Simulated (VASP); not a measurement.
# W (I4mm) in VASP: further runs

Runs on W. Level: PBEsol. Tasks: single point.

All numbers are computed with VASP 6.6.1; they aren't measurements. Logs are shortened: lines on timing, memory, paths and dates and some standing lists are left out, and cuts for length are marked.

## 1. The cell of the first run

The structure is tetragonal, space group I4mm (No. 107). The conventional cell has a = 6.329 Å, b = 6.329 Å, c = 6.329 Å, α = 90.00°, β = 90.00°, γ = 90.00°. W (site symmetry m) has 12 W at 2.64 to 3.21 Å within 3.5 Å. Within 3.5 Å of W (site symmetry 2mm) lie 12 W at 2.68 to 3.17 Å. Within 3.5 Å of W (site symmetry 4mm) lie 12 W at 2.64 to 3.17 Å.

## 2. Single point, PBEsol

INCAR reads:

```
SYSTEM = W
  PREC = Accurate
  ENCUT = 400
  EDIFF = 1E-6
  ISMEAR = -1
  SIGMA = 0.1
  LREAL = .FALSE.
  LASPH = .TRUE.
  NELM = 120
  ALGO = Normal
  ISIF = 2
  LWAVE = .FALSE.
  LCHARG = .TRUE.
  GGA = PS
  LELF = .TRUE.
  LVHAR = .TRUE.
  NBANDS = 58
  GGA_COMPAT = .FALSE.
```

KPOINTS reads:

```
Automatic mesh
0
G
  2 2 2
  0 0 0
```

POSCAR reads:

```
W
1.0
   -3.1646900000      3.1646900000      3.1646900000
    3.1646900000     -3.1646900000      3.1646900000
    3.1646900000      3.1646900000     -3.1646900000
W
7
Direct
    0.0016734656      0.0016734656      0.0074042007
    0.0153191940      0.5153191940      0.0000000000
    0.0016734656      0.4942692649      0.5000000000
    0.5153191940      0.0153191940      0.0000000000
    0.4942692649      0.0016734656      0.5000000000
    0.4942692649      0.4942692649     -0.0074042007
    0.4774759929      0.4774759929      0.5000000000
```

Potentials or basis: VASP PAW PBE potentials, release 64 (W_sv).

Started as:

```sh
$ cat potpaw_PBE.64/W_sv/POTCAR > POTCAR
$ mpirun -np 1 vasp_std > vasp.out
```

OUTCAR:

```text
SYSTEM = W
   PREC = Accurate
   ENCUT = 400
   EDIFF = 1E-6
   ISMEAR = -1
   LREAL = .FALSE.
   LASPH = .TRUE.
   NELM = 120
   ISIF = 2
   GGA = PS

 ion  position               nearest neighbor table
   1  0.002  0.002  0.007-   7 2.64   4 2.68   2 2.68   2 2.81   4 2.81   7 2.84   3 3.12   5 3.12
                             6 3.17   6 3.17   3 3.21   5 3.21
   2  0.015  0.515  0.000-   5 2.68   1 2.68   6 2.68   3 2.68   3 2.81   1 2.81   6 2.81   5 2.81
                             4 3.16   4 3.16   7 3.17   7 3.17
   3  0.002  0.494  0.500-   7 2.64   4 2.68   2 2.68   2 2.81   4 2.81   7 2.84   1 3.12   6 3.12
                             5 3.17   5 3.17   1 3.21   6 3.21
   4  0.515  0.015  0.000-   3 2.68   1 2.68   6 2.68   5 2.68   5 2.81   6 2.81   1 2.81   3 2.81
                             2 3.16   2 3.16   7 3.17   7 3.17
   5  0.494  0.002  0.500-   7 2.64   2 2.68   4 2.68   4 2.81   2 2.81   7 2.84   1 3.12   6 3.12
                             3 3.17   3 3.17   1 3.21   6 3.21
   6  0.494  0.494  0.993-   7 2.64   4 2.68   2 2.68   4 2.81   2 2.81   7 2.84   5 3.12   3 3.12
                             1 3.17   1 3.17   3 3.21   5 3.21
   7  0.477  0.477  0.500-   1 2.64   3 2.64   5 2.64   6 2.64   3 2.84   5 2.84   1 2.84   6 2.84
                             2 3.17   2 3.17   4 3.17   4 3.17

  LATTYP: Found a body centered cubic cell.
 ALAT       =     6.3293800000

  Lattice vectors:

 A1 = (  -3.1646900000,   3.1646900000,   3.1646900000)
 A2 = (   3.1646900000,  -3.1646900000,   3.1646900000)
 A3 = (   3.1646900000,   3.1646900000,  -3.1646900000)

Analysis of symmetry for initial positions (statically):
=====================================================================
 Subroutine PRICEL returns:
 Original cell was already a primitive cell.

 Routine SETGRP: Setting up the symmetry group for a
 body centered cubic supercell.

 Subroutine GETGRP returns: Found  8 space group operations
 (whereof  2 operations were pure point group operations)
 out of a pool of 48 trial point group operations.

The static configuration has the point symmetry C_1h.
 The point group associated with its full space group is C_4v.

Analysis of symmetry for dynamics (positions and initial velocities):
=====================================================================
 Subroutine PRICEL returns:
 Original cell was already a primitive cell.

 Routine SETGRP: Setting up the symmetry group for a
 body centered cubic supercell.

 Subroutine GETGRP returns: Found  8 space group operations
 (whereof  2 operations were pure point group operations)
 out of a pool of 48 trial point group operations.

The dynamic configuration has the point symmetry C_1h.
 The point group associated with its full space group is C_4v.

 Subroutine INISYM returns: Found  8 space group operations
 (whereof  2 operations are pure point group operations),
 and found     1 'primitive' translations

----------------------------------------------------------------------------------------

                                     Primitive cell

  volume of cell :     126.7808

  direct lattice vectors                    reciprocal lattice vectors
    -3.164690000  3.164690000  3.164690000     0.000000000  0.157993358  0.157993358
     3.164690000 -3.164690000  3.164690000     0.157993358  0.000000000  0.157993358
     3.164690000  3.164690000 -3.164690000     0.157993358  0.157993358  0.000000000

  length of vectors
     5.481403870  5.481403870  5.481403870     0.223436350  0.223436350  0.223436350

  position of ions in fractional coordinates (direct lattice)
     0.001673466  0.001673466  0.007404201
     0.015319194  0.515319194  0.000000000
     0.001673466  0.494269265  0.500000000
     0.515319194  0.015319194  0.000000000
     0.494269265  0.001673466  0.500000000
     0.494269265  0.494269265  0.992595799
     0.477475993  0.477475993  0.500000000

  ion indices of the primitive-cell ions
   primitive index   ion index
                 1           1
                 2           2
                 3           3
                 4           4
                 5           5
                 6           6
                 7           7

----------------------------------------------------------------------------------------

 KPOINTS: Automatic mesh

Automatic generation of k-mesh.
 Grid dimensions read from file:
 generate k-points for:    2    2    2

 Generating k-lattice:

  Cartesian coordinates                     Fractional coordinates (reciprocal lattice)
     0.000000000  0.078996679  0.078996679     0.500000000  0.000000000  0.000000000
     0.078996679  0.000000000  0.078996679     0.000000000  0.500000000  0.000000000
     0.078996679  0.078996679  0.000000000     0.000000000  0.000000000  0.500000000

  Length of vectors
     0.111718175  0.111718175  0.111718175

  Shift w.r.t. Gamma in fractional coordinates (k-lattice)
     0.000000000  0.000000000  0.000000000

 Subroutine IBZKPT returns following result:
 ===========================================

 Found      4 irreducible k-points:

 Following reciprocal coordinates:
            Coordinates               Weight
  0.000000  0.000000  0.000000      1.000000
  0.500000  0.000000  0.000000      4.000000
  0.000000  0.000000  0.500000      2.000000
  0.500000  0.500000  0.500000      1.000000
   k-points           NKPTS =      4   k-points in BZ     NKDIM =      4   number of bands    NBANDS=     58
   number of dos      NEDOS =    301   number of ions     NIONS =      7
   total plane-waves  NPLWV =  46656
   dimension x,y,z NGX =    36 NGY =   36 NGZ =   36
   dimension x,y,z NGXF=    72 NGYF=   72 NGZF=   72
   ions per type =               7
   NGX,Y,Z   is equivalent  to a cutoff of  10.92, 10.92, 10.92 a.u.
   NGXF,Y,Z  is equivalent  to a cutoff of  21.84, 21.84, 21.84 a.u.
 SYSTEM =  W
   PREC   = accura    normal or accurate (medium, high low for compatibility)
   ISTART =      0    job   : 0-new  1-cont  2-samecut
   ICHARG =      2    charge: 1-file 2-atom 10-const
   ISPIN  =      1    spin polarized calculation?
   LNONCOLLINEAR =      F non collinear calculations
   LSORBIT =      F    spin-orbit coupling
   LASPH  =      T    aspherical Exc in radial PAW
   ENCUT  =  400.0 eV  29.40 Ry    5.42 a.u.   8.94  8.94  8.94*2*pi/ulx,y,z
   NELM   =    120;   NELMIN=  2; NELMDL= -5     # of ELM steps
   EDIFF  = 0.1E-05   stopping-criterion for ELM
   LREAL  =      F    real-space projection
   EDIFFG = 0.1E-04   stopping-criterion for IOM
   NSW    =      0    number of steps for IOM
   IBRION =     -1    ionic relax: 0-MD 1-quasi-New 2-CG
   NFREE  =      0    steps in history (QN), initial steepest desc. (CG)
   ISIF   =      2    stress and relaxation
   ISYM   =      2    0-nonsym 1-usesym 2-fastsym
   POTIM  = 0.5000    time-step for ionic-motion
   TEBEG  =    0.0;   TEEND  =   0.0 temperature during run
   PSTRESS=    0.0 pullay stress
   NELECT =      98.0000    total number of electrons
   NUPDOWN=      -1.0000    fix difference up-down
   EMIN   =  10.00;   EMAX   =-10.00  energy-range for DOS
   EFERMI =   0.00;   METHOD = LEGACY
   ISMEAR =    -1;   SIGMA  =   0.10  broadening in eV -4-tet -1-fermi 0-gaus
   EFERMI_NEDOS =   21; number of points for ismear=-14 and -15
   IALGO  =     38    algorithm
   IMIX   =      4    mixing-type and parameters
     AMIX     =   0.40;   BMIX     =  1.00
     AMIX_MAG =   1.60;   BMIX_MAG =  1.00
  volume/ion in A,a.u.               =      18.11       122.22
  Fermi-wavevector in a.u.,A,eV,Ry     =   1.502447  2.839212 30.713050  2.257345
  Thomas-Fermi vector in A             =   2.613686
   LORBIT       =      0    0 simple, 1 ext, 2 COOP (PROOUT), +10 PAW based schemes
   GGA     = PS    functional components
   LHFCALC =     F    Hartree Fock is set to
   AEXX    =    0.0000 exact exchange contribution
   IVDW    =     0    specifies the selected vdW correction
   LEPSILON=     F    determine dielectric tensor
   LRPA    =     F    only Hartree local field effects (RPA)
 non-spin polarized calculation
  energy-cutoff  :      400.00
  volume of cell :      126.78
 maximum number of plane-waves:      2318
 NGX is ok and might be reduce to    36

 number of electron      98.0000003 magnetization

 Free energy of the ion-electron system (eV)
  ---------------------------------------------------
  ext. energy  EPLUGINS =         0.00000000
  ---------------------------------------------------
  free energy    TOTEN  =       -92.11204521 eV

  energy without entropy =      -91.98286941  energy(sigma->0) =      -92.04745731

 E-fermi :   9.1877     XC(G=0): -12.8582

 val. band max:        9.0829755893   @ k =   0.5000   0.5000   0.5000
 cond. band min:       9.3176154587   @ k =   0.0000   0.0000   0.5000
 fundamental gap:      0.2346398693
 Fermi energy:         9.1877421418

 k-point     1 :       0.0000    0.0000    0.0000
  band No.  band energies     occupation
      1     -64.8442      2.00000
      2     -64.7944      2.00000
      3     -64.7944      2.00000
      4     -64.7941      2.00000
      5     -64.4878      2.00000
      6     -64.4808      2.00000
[... 50 lines left out ...]
     57      12.2166      0.00000
     58      12.3247      0.00000

 k-point     2 :       0.5000    0.0000    0.0000
  band No.  band energies     occupation
      1     -64.8171      2.00000
      2     -64.8086      2.00000
      3     -64.7952      2.00000
      4     -64.7933      2.00000
      5     -64.4871      2.00000
      6     -64.4861      2.00000
[... 50 lines left out ...]
     57      11.3913      0.00000
     58      11.4769      0.00000

 k-point     3 :       0.0000    0.0000    0.5000
  band No.  band energies     occupation
      1     -64.8144      2.00000
      2     -64.8106      2.00000
      3     -64.7953      2.00000
      4     -64.7941      2.00000
      5     -64.4869      2.00000
      6     -64.4853      2.00000
[... 50 lines left out ...]
     57      11.2854      0.00000
     58      11.6272      0.00000

 k-point     4 :       0.5000    0.5000    0.5000
  band No.  band energies     occupation
      1     -64.8073      2.00000
      2     -64.8031      2.00000
      3     -64.8031      2.00000
      4     -64.7854      2.00000
      5     -64.4970      2.00000
      6     -64.4900      2.00000
[... 50 lines left out ...]
     57      10.2949      0.00003
     58      10.2949      0.00003

------------------------ aborting loop because EDIFF is reached ----------------------------------------

  FORCE on cell =-STRESS in cart. coord.  units (eV):
  Direction    XX          YY          ZZ          XY          YZ          ZX
  --------------------------------------------------------------------------------------
  -------------------------------------------------------------------------------------
  Total       -8.2287044     -8.2287044    -10.6368071      0.0000000      0.0000000     -0.0000000
  in kB     -103.9892695   -103.9892695   -134.4213808      0.0000000      0.0000000     -0.0000000
  external PRESSURE =    -114.1333066 kB  Pullay stress =       0.0000000 kB

 VOLUME and BASIS-vectors are now :
 -----------------------------------------------------------------------------
  energy-cutoff  :      400.00
  volume of cell :      126.78
      direct lattice vectors                 reciprocal lattice vectors
    -3.164690000  3.164690000  3.164690000     0.000000000  0.157993358  0.157993358
     3.164690000 -3.164690000  3.164690000     0.157993358  0.000000000  0.157993358
     3.164690000  3.164690000 -3.164690000     0.157993358  0.157993358  0.000000000

 POSITION                                       TOTAL-FORCE (eV/Angst)
 -----------------------------------------------------------------------------------
      0.02343      0.02343     -0.01284        -0.000321     -0.000321     -0.000151
      1.58234     -1.58234      1.67931        -0.000000      0.000000     -0.015445
      3.14126      0.02343     -0.01284         0.000321     -0.000321     -0.000151
     -1.58234      1.58234      1.67931         0.000000     -0.000000     -0.015445
      0.02343      3.14126     -0.01284        -0.000321      0.000321     -0.000151
      3.14126      3.14126     -0.01284         0.000321      0.000321     -0.000151
      1.58234      1.58234      1.43978        -0.000000     -0.000000      0.031495
 -----------------------------------------------------------------------------------
    total drift:                               -0.000000     -0.000000      0.000138

  FREE ENERGIE OF THE ION-ELECTRON SYSTEM (eV)
  ---------------------------------------------------
  free  energy   TOTEN  =       -92.1120452117 eV

  energy  without entropy=      -91.9828694066  energy(sigma->0) =      -92.04745731
```

It took 30 s on 1 thread of Intel Xeon (Emerald Rapids), shared host; peak memory 0.2 GiB.

What came out:

- Free energy: -92.1120 eV
- Pressure: -11.4 GPa
- Largest force: 0.031 eV/Å
- Band gap on the k mesh: zero (bands 49 and 50 overlap by 1.44 eV)

Forces in eV/Å, atoms in the order of the input:
```
W    0.000  0.000  0.000
W    0.000  0.000 -0.015
W    0.000  0.000  0.000
W    0.000  0.000 -0.015
W    0.000  0.000  0.000
W    0.000  0.000  0.000
W    0.000  0.000  0.031
```

Stress tensor (GPa, compression positive):
```
-10.40   0.00   0.00
  0.00 -10.40   0.00
  0.00   0.00 -13.44
```

Caveat: the k points lie up to 0.70 Å⁻¹ apart, too coarse for converged energies and pressures of a metal; the PAW data sets were made with another functional, which shifts forces and pressure a little; spin-orbit coupling is left out, which moves the levels of the heavy elements.

## 3. Single point, PBEsol

INCAR reads:

```
ALGO     = Normal         # electronic algorithm
EDIFF    = 1E-6           # SCF threshold, eV
ENCUT    = 400            # plane-wave cutoff, eV
GGA      = PS             # functional
GGA_COMPAT= F            
ISIF     = 2              # what is computed and relaxed
ISMEAR   = -1             # smearing method
LASPH    = T              # aspherical terms in the spheres
LCHARG   = F              # write CHGCAR
LREAL    = F              # projectors in reciprocal space
LWAVE    = F              # write WAVECAR
NBANDS   = 58             # bands
NELM     = 120            # most SCF steps
PREC     = Accurate       # precision mode
SIGMA    = 0.1            # smearing width, eV
```

KPOINTS reads:

```
k-points
0
Gamma
  2 2 2
```

POSCAR reads:

```
W
1.0
   -3.1646900000      3.1646900000      3.1646900000
    3.1646900000     -3.1646900000      3.1646900000
    3.1646900000      3.1646900000     -3.1646900000
W
7
Direct
   -0.0017609940     -0.0017609940      0.4923259466
   -0.0017609940      0.5059130594      0.0000000000
   -0.0152433572      0.4847566428      0.5000000000
    0.5059130594     -0.0017609940      0.0000000000
    0.4847566428     -0.0152433572      0.5000000000
    0.5221825834      0.5221825834      0.0000000000
    0.5059130594      0.5059130594      0.5076740534
```

Potentials or basis: VASP PAW PBE potentials, release 64 (W_sv).

Started as:

```sh
$ cat potpaw_PBE.64/W_sv/POTCAR > POTCAR
$ mpirun -np 1 vasp_std > vasp.out
```

Run time: 22 s. Hardware: 1 thread of Intel Xeon 8481C, shared host; peak memory 0.2 GiB.

Results (log left out):

```yaml
Free_energy: -92.1121 eV
Pressure: -11.4 GPa
Largest_force: 0.019 eV/Å
Band_gap_on_the_k_mesh: zero (bands 49 and 50 overlap by 1.44 eV)
```

Forces on the atoms (eV/Å):
```
W    0.010  0.010 -0.001
W   -0.010  0.010 -0.001
W    0.000  0.000  0.011
W    0.010 -0.010 -0.001
W    0.000  0.000  0.011
W    0.000  0.000 -0.019
W   -0.010 -0.010 -0.001
```

Stress tensor (GPa, compression positive):
```
-10.40   0.00   0.00
  0.00 -10.40   0.00
  0.00   0.00 -13.44
```

Levels at points of the mesh, in eV from the Fermi level:
```tsv
k point	band 47	band 48	band 49	band 50	band 51	band 52
(0.00, 0.00, 0.00)	0.99	1.11	1.11	1.64	1.69	1.69
(0.50, 0.00, 0.00)	-1.36	-1.12	-0.36	-0.33	0.46	0.63
(0.00, 0.00, 0.50)	-1.37	-1.34	-0.66	0.13	0.28	0.94
(0.50, 0.50, 0.50)	-0.57	-0.48	-0.30	-0.10	-0.10	0.18
```

Caveat: the k points lie up to 0.70 Å⁻¹ apart, too coarse for converged energies and pressures of a metal; the PAW data sets were made with another functional, which shifts forces and pressure a little; spin-orbit coupling is left out, which moves the levels of the heavy elements.

The gap in the log of VASP goes by the Fermi energy; the results here count the filled bands.